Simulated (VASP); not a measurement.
Crystal: Fe2O3.

```xyz
10
Lattice="2.5190 1.4543 4.5907 -2.5190 1.4543 4.5907 0.0000 -2.9087 4.5907" Properties=species:S:1:pos:R:3 pbc="T T T"
Fe    0.0000    0.0000    4.8932
Fe    0.0000    0.0000    1.9928
Fe    0.0000    0.0000    8.8788
Fe    0.0000    0.0000   11.7792
O     0.7706   -1.5740    8.0337
O    -1.7484    0.1197    8.0337
O     0.9779    1.4543    8.0337
O    -0.7706    1.5740    5.7383
O     1.7484   -0.1197    5.7383
O    -0.9779   -1.4543    5.7383
```

Base run:

```yaml
Program: VASP 6.6.1
Functional: PBE
Potentials_or_basis: VASP PAW PBE potentials, release 64 (Fe, O)
Cutoff: 600 eV
k_mesh: 7 × 7 × 7
Occupations: fermi-dirac, width 0.05 eV
Spin: collinear spin, ferromagnetic start
Starting_moments: "[3.0, 3.0, 3.0, 3.0, 0.0, 0.0, 0.0, 0.0, 0.0, 0.0] μB"
Hubbard_terms: Fe d U = 3.0 eV
```

Its results: band gap on the k mesh 0.54 eV (least direct gap 0.82 eV); pressure 9.9 GPa; net moment 20.00 μB per cell; site moments Fe +4.28; O +0.40 μB; largest force 0.241 eV/Å.

The run is repeated on the same cell with these changes: functional from PBE to PBEsol. What comes out?

Band gap on the k mesh 0.47 eV (least direct gap 0.76 eV); pressure 2.5 GPa; net moment 20.00 μB per cell; site moments Fe +4.27; O +0.40 μB; largest force 0.272 eV/Å.

PBEsol binds more tightly than PBE, so the same cell stands under less pressure.

Caveats: the run started ferromagnetic, and an antiferromagnetic order may lie lower in energy; the cell stands under pressure (at least some runs); the PAW data sets were made with another functional, which shifts forces and pressure a little (at least some runs).

A k mesh can miss the band edges.

Wall-clock times with 10 atoms in the input: PBE+U single point, 40 min; PBEsol+U single point, 41 min. They ran on one MPI rank of virtual AMD Turin. Launch command: `mpirun -np 1 vasp_std > vasp.out`. This isn't a like-for-like benchmark. The hosts were shared, so the times are rough.
